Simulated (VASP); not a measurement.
A run of VASP 6.6.1 is set up as follows.

Contents of INCAR:

```
ALGO     = Normal         # electronic algorithm
EDIFF    = 1E-7           # SCF threshold, eV
EDIFFG   = -0.002         # ionic threshold
ENCUT    = 500            # plane-wave cutoff, eV
GGA      = PS             # functional
GGA_COMPAT= F            
IBRION   = 2              # ionic algorithm
ISIF     = 3              # what is computed and relaxed
ISMEAR   = -1             # smearing method
LASPH    = T              # aspherical terms in the spheres
LCHARG   = F              # write CHGCAR
LMAXMIX  = 6              # l up to which the mixer works
LREAL    = F              # projectors in reciprocal space
LWAVE    = F              # write WAVECAR
NELM     = 200            # most SCF steps
NELMIN   = 4            
NSW      = 100            # ionic steps
PREC     = Accurate       # precision mode
SIGMA    = 0.05           # smearing width, eV
```

The input KPOINTS:

```
k-points
0
Gamma
  10 10 10
```

POSCAR

```
LaIn
1.0
    3.9540772400      0.0000000000      0.0000000000
    0.0000000000      3.9540772400      0.0000000000
    0.0000000000      0.0000000000      3.9540772400
La In
1 1
Direct
    0.5000000000      0.5000000000      0.5000000000
    0.0000000000      0.0000000000      0.0000000000
```

Potentials or basis: VASP PAW PBE potentials, release 64 (La, In_d).

The run is started by

```sh
$ cat potpaw_PBE.64/La/POTCAR potpaw_PBE.64/In_d/POTCAR > POTCAR
$ mpirun -np 1 vasp_std > vasp.out
```

(1) What does it give for the space group after relaxing (to 0.1 Å)?

(2) Estimate the relaxed volume.

Results:

(1) Pm-3m (No. 221).

(2) 29.53 Å³/atom.

Caveat: the PAW data sets were made with another functional, which shifts forces and pressure a little.

Run time: the PBEsol cell relaxation behind this (2 atoms in its input) took 7.9 min on one MPI rank of Intel Xeon 8259CL. The host was shared, so the time is rough.
